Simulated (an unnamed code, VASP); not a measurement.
**Two plane-wave programs on MgO**

```
Mg O
1.0
     3.38050    0.00000    0.00000
    -1.69025    2.92760    0.00000
     0.00000    0.00000    4.15460
Mg O
2 2
Direct
  0.66667 0.33333 0.75000
  0.33333 0.66667 0.25000
  0.66667 0.33333 0.25000
  0.33333 0.66667 0.75000
```

Alike in both runs: task single point; functional PBE; k mesh 9 × 9 × 6; occupations gaussian, width 0.05 eV; no spin polarisation.

|  | VASP | unnamed code |
| --- | --- | --- |
| version | VASP 6.6.1 | unnamed code |
| potentials or method | VASP PAW PBE potentials, release 64 (Mg_sv, O) | scalar-relativistic, plane waves, PAW |
| plane-wave cutoff (eV) | 840 | 520 |
| valence electrons in the cell | 32 | 32 |

```csv
,VASP,unnamed code,unnamed code less VASP
gap on the k mesh at the Fermi level (eV),3.78,3.79,+0.010
least direct gap on the mesh (eV),3.78,3.79,+0.010
pressure (GPa),15.7,15.5,-0.16
"traceless stress, the component that is largest in VASP (GPa)",-3.01,-2.93,+0.084
```

Run times:

- unnamed code: 2.1 s of wall time on 1 thread of an Intel Xeon Platinum 8488C (Sapphire Rapids), started by `dft run input.yaml --threads 1 --pin off --max-ram 2048MiB --backend cpu --events-out ev --progress --plain --runs-dir out`.

Each run was timed once on a shared host, so it is rough. A run may also have computed things that aren't shown. The unnamed code was a development build. These times show the scale of the cost.
